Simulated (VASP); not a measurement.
# Ga14PN16 (a cell with a defect) in VASP: electric field gradients with PBE

Aim: the electric field gradients of Ga14PN16 (a cell with a defect) with PBE.

Everything below comes from runs of VASP 6.6.1. Logs are shortened: lines on timing, memory, paths and dates and some standing lists are left out, and cuts for length are marked.

### 1 The cell of the first run

The cell holds a defect, 31 atoms: a = 6.437 Å, b = 6.437 Å, c = 10.487 Å, α = 90.00°, β = 90.00°, γ = 120.00°.

### 2 Electric field gradients, PBE, collinear spin

File INCAR:

```
SYSTEM = Ga14PN16
PREC = Accurate ; ENCUT = 520
EDIFF = 1E-8 ; ISMEAR = 0
SIGMA = 0.01 ; LREAL = .FALSE.
LASPH = .TRUE. ; NELM = 200
ALGO = Normal ; ISIF = 2
LWAVE = .FALSE. ; LCHARG = .FALSE.
ISPIN = 2 ; MAGMOM = 0 0 0 0 0 0 0 0 0 0 0 0 0 0 0 0.09 0.01 0.03 0 0 0 0 0 0.52 0 0.03 0.53 0.44 0.02 0.03 0
LORBIT = 11 ; NUPDOWN = 2.0
GGA = PE ; LEFG = .TRUE.
NELECT = 266.0 ; NBANDS = 158
GGA_COMPAT = .FALSE.
```

File KPOINTS:

```
Automatic mesh
0
Gamma
  1 1 1
  0.25 0.25 0.25
```

File POSCAR:

```
Ga14PN16
1.0
    6.4372426918      0.0000000000      0.0000000000
   -3.2186213459      5.5748157015      0.0000000000
    0.0000000000      0.0000000000     10.4870679887
P Ga N
1 14 16
Direct
    0.3333333300      0.1666666650      0.2495684300
    0.1666666700      0.3333333350      0.4995684300
    0.3333333300      0.1666666650      0.7495684300
    0.1666666700      0.3333333350      0.9995684300
    0.3333333300      0.6666666650      0.2495684300
    0.1666666700      0.8333333350      0.4995684300
    0.3333333300      0.6666666650      0.7495684300
    0.1666666700      0.8333333350      0.9995684300
    0.8333333300      0.1666666650      0.2495684300
    0.8333333300      0.1666666650      0.7495684300
    0.6666666700      0.3333333350      0.9995684300
    0.8333333300      0.6666666650      0.2495684300
    0.6666666700      0.8333333350      0.4995684300
    0.8333333300      0.6666666650      0.7495684300
    0.6666666700      0.8333333350      0.9995684300
    0.3333333300      0.1666666650      0.4379315700
    0.1666666700      0.3333333350      0.1879315700
    0.3333333300      0.1666666650      0.9379315700
    0.1666666700      0.3333333350      0.6879315700
    0.3333333300      0.6666666650      0.4379315700
    0.1666666700      0.8333333350      0.1879315700
    0.3333333300      0.6666666650      0.9379315700
    0.1666666700      0.8333333350      0.6879315700
    0.8333333300      0.1666666650      0.4379315700
    0.6666666700      0.3333333350      0.1879315700
    0.8333333300      0.1666666650      0.9379315700
    0.6666666700      0.3333333350      0.6879315700
    0.8333333300      0.6666666650      0.4379315700
    0.6666666700      0.8333333350      0.1879315700
    0.8333333300      0.6666666650      0.9379315700
    0.6666666700      0.8333333350      0.6879315700
```

Potentials or basis: VASP PAW PBE potentials, release 64 (P, Ga_d, N).

Started as:

```bash
$ cat potpaw_PBE.64/P/POTCAR potpaw_PBE.64/Ga_d/POTCAR potpaw_PBE.64/N/POTCAR > POTCAR
$ mpirun -np 1 vasp_std > vasp.out
```

OUTCAR:

```text
SYSTEM = Ga14PN16
   PREC = Accurate
   ENCUT = 520
   EDIFF = 1E-8
   ISMEAR = 0
   LREAL = .FALSE.
   LASPH = .TRUE.
   NELM = 200
   ISIF = 2
   ISPIN = 2
   LORBIT = 11
   NUPDOWN = 2.0
   GGA = PE
   NELECT = 266.0

 ion  position               nearest neighbor table
   1  0.333  0.167  0.250-  17 1.97  21 1.97  25 1.97  16 1.98
   2  0.167  0.333  0.500-  16 1.97  20 1.97  24 1.97  19 1.98
   3  0.333  0.167  0.750-  19 1.97  23 1.97  27 1.97  18 1.98
   4  0.167  0.333  1.000-  18 1.97  22 1.97  26 1.97  17 1.98
   5  0.333  0.667  0.250-  21 1.97  17 1.97  29 1.97  20 1.98
   6  0.167  0.833  0.500-  20 1.97  16 1.97  28 1.97  23 1.98
   7  0.333  0.667  0.750-  23 1.97  19 1.97  31 1.97  22 1.98
   8  0.167  0.833  1.000-  22 1.97  18 1.97  30 1.97  21 1.98
   9  0.833  0.167  0.250-  25 1.97  29 1.97  17 1.97  24 1.98
  10  0.833  0.167  0.750-  27 1.97  31 1.97  19 1.97  26 1.98
  11  0.667  0.333  1.000-  26 1.97  30 1.97  18 1.97  25 1.98
  12  0.833  0.667  0.250-  29 1.97  25 1.97  21 1.97  28 1.98
  13  0.667  0.833  0.500-  28 1.97  24 1.97  20 1.97  31 1.98
  14  0.833  0.667  0.750-  31 1.97  27 1.97  23 1.97  30 1.98
  15  0.667  0.833  1.000-  30 1.97  26 1.97  22 1.97  29 1.98
  16  0.333  0.167  0.438-   2 1.97   6 1.97   1 1.98
  17  0.167  0.333  0.188-   1 1.97   5 1.97   9 1.97   4 1.98
  18  0.333  0.167  0.938-   4 1.97   8 1.97  11 1.97   3 1.98
  19  0.167  0.333  0.688-   3 1.97   7 1.97  10 1.97   2 1.98
  20  0.333  0.667  0.438-   6 1.97   2 1.97  13 1.97   5 1.98
  21  0.167  0.833  0.188-   5 1.97   1 1.97  12 1.97   8 1.98
  22  0.333  0.667  0.938-   8 1.97   4 1.97  15 1.97   7 1.98
  23  0.167  0.833  0.688-   7 1.97   3 1.97  14 1.97   6 1.98
  24  0.833  0.167  0.438-  13 1.97   2 1.97   9 1.98
  25  0.667  0.333  0.188-   9 1.97  12 1.97   1 1.97  11 1.98
  26  0.833  0.167  0.938-  11 1.97  15 1.97   4 1.97  10 1.98
  27  0.667  0.333  0.688-  10 1.97  14 1.97   3 1.97
  28  0.833  0.667  0.438-  13 1.97   6 1.97  12 1.98
  29  0.667  0.833  0.188-  12 1.97   9 1.97   5 1.97  15 1.98
  30  0.833  0.667  0.938-  15 1.97  11 1.97   8 1.97  14 1.98
  31  0.667  0.833  0.688-  14 1.97  10 1.97   7 1.97  13 1.98

  LATTYP: Found a hexagonal cell.
 ALAT       =     6.4372426918
 C/A-ratio  =     1.6291242215

  Lattice vectors:

 A1 = (   6.4372426918,   0.0000000000,   0.0000000000)
 A2 = (  -3.2186213459,   5.5748157015,   0.0000000000)
 A3 = (   0.0000000000,   0.0000000000,  10.4870679887)

Analysis of symmetry for initial positions (statically):
=====================================================================
 Subroutine PRICEL returns:
 Original cell was already a primitive cell.

 Routine SETGRP: Setting up the symmetry group for a
 hexagonal supercell.

 Subroutine GETGRP returns: Found  2 space group operations
 (whereof  2 operations were pure point group operations)
 out of a pool of 24 trial point group operations.

The static configuration has the point symmetry C_1h.

Analysis of symmetry for dynamics (positions and initial velocities):
=====================================================================
 Subroutine PRICEL returns:
 Original cell was already a primitive cell.

 Routine SETGRP: Setting up the symmetry group for a
 hexagonal supercell.

 Subroutine GETGRP returns: Found  2 space group operations
 (whereof  2 operations were pure point group operations)
 out of a pool of 24 trial point group operations.

The dynamic configuration has the point symmetry C_1h.

Analysis of structural, dynamic, and magnetic symmetry:
=====================================================================
 Subroutine PRICEL returns:
 Original cell was already a primitive cell.

 Routine SETGRP: Setting up the symmetry group for a
 hexagonal supercell.

 Subroutine GETGRP returns: Found  1 space group operations
 (whereof  1 operations were pure point group operations)
 out of a pool of 24 trial point group operations.

The overall configuration has the point symmetry C_1 .

 Subroutine INISYM returns: Found  1 space group operations
 (whereof  1 operations are pure point group operations),
 and found     1 'primitive' translations

----------------------------------------------------------------------------------------

                                     Primitive cell

  volume of cell :     376.3436

  direct lattice vectors                    reciprocal lattice vectors
     6.437242692  0.000000000  0.000000000     0.155346015  0.089689064  0.000000000
[... 179 lines left out ...]

 spin component 1

 k-point     1 :       0.2500    0.2500    0.2500
  band No.  band energies     occupation
      1     -12.4069      1.00000
      2     -11.6402      1.00000
      3     -11.4751      1.00000
      4     -10.8213      1.00000
      5     -10.6147      1.00000
      6     -10.4874      1.00000
[... 877 lines left out ...]
    144      10.1260      0.00000
    145      10.2215      0.00000
 Fermi energy:         4.8783366730

 spin component 2

 k-point     1 :       0.2500    0.2500    0.2500
  band No.  band energies     occupation
      1     -12.3993      1.00000
      2     -11.6365      1.00000
      3     -11.4717      1.00000
      4     -10.8084      1.00000
      5     -10.5917      1.00000
      6     -10.4639      1.00000
[... 877 lines left out ...]
    144      10.1780      0.00000
    145      10.2529      0.00000
 [bands above 145 left out]

------------------------ aborting loop because EDIFF is reached ----------------------------------------

  FORCE on cell =-STRESS in cart. coord.  units (eV):
  Direction    XX          YY          ZZ          XY          YZ          ZX
  --------------------------------------------------------------------------------------
  -------------------------------------------------------------------------------------
  Total      -21.7210078    -21.6863884    -16.9384504     -0.0309345      0.3544343      0.6138035
  in kB      -92.4711105    -92.3237278    -72.1107110     -0.1316948      1.5089048      2.6130965
  external PRESSURE =     -85.6351831 kB  Pullay stress =       0.0000000 kB

 VOLUME and BASIS-vectors are now :
 -----------------------------------------------------------------------------
  energy-cutoff  :      520.00
  volume of cell :      376.34
      direct lattice vectors                 reciprocal lattice vectors
     6.437242692  0.000000000  0.000000000     0.155346015  0.089689064  0.000000000
    -3.218621346  5.574815702  0.000000000     0.000000000  0.179378127  0.000000000
     0.000000000  0.000000000 10.487067989     0.000000000  0.000000000  0.095355537

 POSITION                                       TOTAL-FORCE (eV/Angst)
 -----------------------------------------------------------------------------------
      1.60931      0.92914      2.61724        -0.101248     -0.058454      2.875000
      0.00000      1.85827      5.23901        -0.778913      0.449469      0.253690
      1.60931      0.92914      7.86078         0.065546      0.037844     -1.078926
      0.00000      1.85827     10.48254         0.127269      0.016077     -1.597088
     -0.00000      3.71654      2.61724         1.191410      0.687858      1.649282
     -1.60931      4.64568      5.23901        -0.000179     -0.899277      0.253705
[... 23 lines left out ...]
      3.21862      3.71654      9.83615         0.122852     -0.083493      0.901260
      1.60931      4.64568      7.21439         0.005356      0.003086      0.466082
 -----------------------------------------------------------------------------------
    total drift:                                0.000019     -0.000003     -0.008308

  FREE ENERGIE OF THE ION-ELECTRON SYSTEM (eV)
  ---------------------------------------------------
  free  energy   TOTEN  =      -194.4324771719 eV

  energy  without entropy=     -194.4324771719  energy(sigma->0) =     -194.43247717

 Electric field gradients (V/A^2)
---------------------------------------------------------------------
 ion       V_xx      V_yy      V_zz      V_xy      V_xz      V_yz
---------------------------------------------------------------------
   1      14.195    18.725   -32.921    -3.925     6.458     3.729
   2      12.418    -3.151    -9.267   -12.593    -7.097    -0.434
   3      -8.297    -9.618    17.915     1.152    -1.331    -0.768
   4     -12.546   -15.057    27.603    -0.401    -1.686     0.854
   5      10.284    24.428   -34.712   -12.241    15.342     8.858
   6     -10.171    19.440    -9.268     0.450    -3.925    -5.929
[... 23 lines left out ...]
  30       2.535     4.827    -7.362     1.004     3.713     0.275
  31       4.857     2.884    -7.741     1.707     0.385     0.223
---------------------------------------------------------------------

 Electric field gradients after diagonalization (V/A^2)
 (convention: |V_zz| > |V_xx| > |V_yy|)
----------------------------------------------------------------------
 ion       V_xx      V_yy      V_zz     asymmetry (V_yy - V_xx)/ V_zz
----------------------------------------------------------------------
   1      20.992    13.136   -34.128       0.230
   2     -14.090    -6.566    20.656       0.364
   3     -10.285    -7.722    18.008       0.142
   4     -15.128   -12.564    27.691       0.093
   5      31.493    10.206   -41.699       0.510
   6     -14.093    -6.571    20.664       0.364
[... 23 lines left out ...]
  30       5.466     3.135    -8.601       0.271
  31       5.856     1.899    -7.755       0.510
----------------------------------------------------------------------

           NMR quadrupolar parameters

 Cq : quadrupolar parameter    Cq=e*Q*V_zz/h
 eta: asymmetry parameters     (V_yy - V_xx)/ V_zz
 Q  : nuclear electric quadrupole moment in mb (millibarn)
----------------------------------------------------------------------
 ion       Cq(MHz)       eta       Q (mb)
----------------------------------------------------------------------
   1      -0.083       0.230       1.000
   2       0.050       0.364       1.000
   3       0.044       0.142       1.000
   4       0.067       0.093       1.000
   5      -0.101       0.510       1.000
   6       0.050       0.364       1.000
[... 23 lines left out ...]
  30      -0.021       0.271       1.000
  31      -0.019       0.510       1.000
----------------------------------------------------------------------

 total charge

# of ion       s       p       d       tot
------------------------------------------
    1        0.999   1.137   0.000   2.136
    2        0.784   0.837  10.151  11.772
    3        0.789   0.848  10.154  11.791
    4        0.791   0.851  10.156  11.799
    5        0.786   0.839  10.151  11.776
    6        0.784   0.837  10.151  11.772
[... 23 lines left out ...]
   30        1.237   2.464   0.000   3.702
   31        1.233   2.470   0.000   3.703
--------------------------------------------------
tot         31.985  51.683 142.144 225.812

 magnetization (x)

# of ion       s       p       d       tot
------------------------------------------
    1       -0.001  -0.000   0.000  -0.001
    2       -0.004  -0.003   0.006  -0.001
    3       -0.003  -0.001   0.007   0.004
    4       -0.000   0.001   0.001   0.001
    5       -0.000   0.000   0.000   0.001
    6       -0.004  -0.003   0.006  -0.001
[... 23 lines left out ...]
   30        0.001   0.021   0.000   0.022
   31       -0.001  -0.003   0.000  -0.004
--------------------------------------------------
tot          0.031   1.315   0.062   1.408
```

Run time: 51 min. Hardware: 1 thread of Intel Xeon 8259CL, shared host; peak memory 0.86 GiB.

What came out:

| Item | Value |
| --- | --- |
| Free energy | -194.4325 eV |
| Largest force | 4.408 eV/Å |
| Net moment | 2.00 μB per cell |
| Site moments | P -0.00; Ga -0.00, +0.00 (each value once); N +0.12, +0.00, +0.02, -0.00, +0.38, +0.43, +0.01 (each value once) μB |
| Largest electric field gradient by atom | P -34.1; Ga +20.7, +18.0, +27.7, -41.7, +14.3, -43.4, +18.4, +26.6, -7.6, +2.6 (each value once); N +95.9, +74.7, -8.2, -5.1, -4.8, -11.2, +34.2, +78.3, -8.6, +49.9, -19.7, -7.8 (each value once) V/Å² |
| Valence electrons inside the program's atomic spheres | P 2.14; Ga 11.77, 11.79, 11.80, 11.78 (each value once); N 3.56, 3.67, 3.70, 3.59, 3.71 (each value once) |

Forces in eV/Å, atoms in the order of the input:
```
P   -0.101 -0.058  2.875
Ga  -0.779  0.449  0.254
Ga   0.066  0.038 -1.079
Ga   0.127  0.016 -1.597
Ga   1.191  0.688  1.649
Ga   0.000 -0.899  0.254
Ga   0.082  0.047 -0.722
Ga   0.078  0.102 -1.597
Ga  -0.257 -1.220  2.076
Ga  -0.095 -0.016 -1.243
Ga  -0.136 -0.078 -1.529
Ga  -1.185  0.387  2.076
Ga  -0.106 -0.061  0.203
Ga  -0.062 -0.074 -1.243
Ga  -0.066 -0.038 -0.493
N   -0.017 -0.010 -4.408
N    2.487 -1.304  0.394
N    0.023  0.013  0.919
N    0.157 -0.097  0.212
N   -0.097 -0.056 -0.634
N    0.114  2.805  0.394
N   -0.126 -0.072  0.884
N   -0.005  0.184  0.212
N    0.971 -0.414 -0.847
N   -2.502 -1.445  0.465
N   -0.011  0.148  0.901
N    0.042  0.024  1.467
N    0.127  1.047 -0.847
N   -0.047 -0.027 -0.363
N    0.123 -0.083  0.901
N    0.005  0.003  0.466
```

Electric field gradients, principal values (V/Å²):
| atom | least | middle | greatest (by size) |
| --- | --- | --- | --- |
| 1 P | 13.136 | 20.992 | -34.128 |
| 2 Ga | -6.566 | -14.090 | 20.656 |
| 3 Ga | -7.722 | -10.285 | 18.008 |
| 4 Ga | -12.564 | -15.128 | 27.691 |
| 5 Ga | 10.206 | 31.493 | -41.699 |
| 6 Ga | -6.571 | -14.093 | 20.664 |
| 7 Ga | -5.685 | -8.650 | 14.335 |
| 8 Ga | -12.556 | -15.135 | 27.691 |
| 9 Ga | 11.225 | 32.179 | -43.404 |
| 10 Ga | -7.834 | -10.579 | 18.413 |
| 11 Ga | -13.004 | -13.632 | 26.636 |
| 12 Ga | 11.218 | 32.187 | -43.405 |
| 13 Ga | 1.853 | 5.721 | -7.574 |
| 14 Ga | -7.830 | -10.584 | 18.413 |
| 15 Ga | -0.358 | -2.217 | 2.575 |
| 16 N | -41.102 | -54.845 | 95.948 |
| 17 N | -24.830 | -49.825 | 74.655 |
| 18 N | 3.043 | 5.205 | -8.248 |
| 19 N | 0.406 | 4.732 | -5.137 |
| 20 N | 0.576 | 4.228 | -4.804 |
| 21 N | -24.828 | -49.825 | 74.653 |
| 22 N | 5.075 | 6.164 | -11.239 |
| 23 N | 0.407 | 4.731 | -5.138 |
| 24 N | -13.715 | -20.514 | 34.229 |
| 25 N | -25.137 | -53.179 | 78.316 |
| 26 N | 3.133 | 5.468 | -8.601 |
| 27 N | -24.369 | -25.546 | 49.915 |
| 28 N | -13.715 | -20.513 | 34.228 |
| 29 N | 9.471 | 10.189 | -19.660 |
| 30 N | 3.135 | 5.466 | -8.601 |
| 31 N | 1.899 | 5.856 | -7.755 |

Caveat: the k points lie up to 0.56 Å⁻¹ apart; the cell carries a net charge on a neutralising background, which shifts energy and pressure; the cell is charged against a uniform background, so pressure and absolute levels hang on convention; without QUAD_EFG the Cq values of the log hold for a quadrupole moment of 1 mb, not for the nuclei; the total moment is fixed, so each spin has its own Fermi level and the state may be an excited one.
